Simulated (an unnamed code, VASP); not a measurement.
**YH2W: VASP beside the unnamed code**

```
Y H W
1.0
     1.60809    0.92843    5.10729
    -1.60809    0.92843    5.10729
     0.00000   -1.85687    5.10729
Y H W
1 2 1
Cartesian
  0.0000 0.0000 0.0000
  0.0000 0.0000 3.3919
  0.0000 0.0000 11.9300
  0.0000 0.0000 7.6609
```

Alike in both runs: functional r2SCAN; k mesh 6 × 6 × 6; occupations gaussian, width 0.1 eV; no spin polarisation.

The unnamed code relaxed the structure, and its values are those at the end. VASP's run is a single point on that final structure, the one shown.

|  | VASP | unnamed code |
| --- | --- | --- |
| version | VASP 6.6.1 | unnamed code |
| potentials or method | VASP PAW PBE potentials, release 64 (Y_sv, H, W_sv) | scalar-relativistic, plane waves, PAW |
| plane-wave cutoff (eV) | 520 | 500 |
| valence electrons in the cell | 27 | 27 |

|  | VASP | unnamed code | unnamed code less VASP |
| --- | --- | --- | --- |
| gap on the k mesh at the Fermi level (eV) | none | none | - |
| pressure (GPa) | -0.1 | -0.3 | -0.25 |
| rms of the force components (eV/Å) | 0.001 | 0.004 | +0.0035 |

VASP's potentials were made for PBE, not for r2SCAN. A gap of «none» marks a metal or a gap that the smearing closes.

The k mesh is coarse, so the values compare programs but aren't converged. Spin-orbit coupling is off throughout.

How long it took:

- unnamed code: 51 s of wall time on 1 thread of an Arm Neoverse V2, started by `dft run input.yaml --threads 1 --pin off --max-ram 2560MiB --backend cpu --events-out ev --progress --plain --runs-dir out`.

Each time is that of a single run on a host shared with other jobs, which can slow it. The unnamed code's time covers its whole relaxation, of 8 steps. The unnamed code was a development build.
